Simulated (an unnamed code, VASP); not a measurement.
**Two plane-wave programs on BaTe**

```
CELL_PARAMETERS angstrom
2.45251 -4.24802 -0.00071
-7.34845 -4.24290 0.00233
0.00256 -0.00001 -8.59891
ATOMIC_POSITIONS crystal
Ba 0.50012 0.49993 0.99999
Ba 0.00010 0.99994 0.99998
Ba 0.49992 0.50014 0.50000
Ba 0.99978 0.00005 0.50002
Te 0.49991 0.83347 0.25000
Te 0.00016 0.33346 0.25003
Te 0.00014 0.66651 0.75002
Te 0.49986 0.16650 0.74998
```

Change from the starting cell: cell x2, atoms moved at random (sigma 0.1 Å) and cell strained at random (1.5 %), then relaxed without symmetry.

Alike in both runs: functional PBE; k mesh 4 × 2 × 2; occupations gaussian, width 0.1 eV; no spin polarisation.

The unnamed code relaxed the structure, and its values are those at the end. VASP's run is a single point on that final structure, the one shown.

|  | VASP | unnamed code |
| --- | --- | --- |
| version | VASP 6.6.1 | unnamed code |
| potentials or method | VASP PAW PBE potentials, release 64 (Ba_sv, Te) | scalar-relativistic, plane waves, PAW |
| plane-wave cutoff (eV) | 520 | 420 |
| valence electrons in the cell | 64 | 104 |

VASP gave:

- gap on the k mesh at the Fermi level (eV): 1.67
- least direct gap on the mesh (eV): 1.67
- pressure (GPa): 0.3

Which values does the unnamed code return?

gap on the k mesh at the Fermi level (eV): 1.75; least direct gap on the mesh (eV): 1.75; pressure (GPa): 0.0.

VASP's potentials hold 64 valence electrons a cell and the unnamed code's 104, so a difference there can come from the potentials and not from the codes.

Neither program's run includes spin-orbit coupling.

Cost of the runs:

- unnamed code: 100 s of wall time on 1 thread of an Intel Xeon Platinum 8375C (Ice Lake), started by `dft run input.yaml --threads 1 --pin off --max-ram 2048MiB --backend cpu --events-out ev --progress --plain --runs-dir out`.

Each time is that of a single run on a shared host, so it is rough. The unnamed code's time covers its whole relaxation, of 5 steps. The unnamed code was a development build. These times show the scale of the cost.
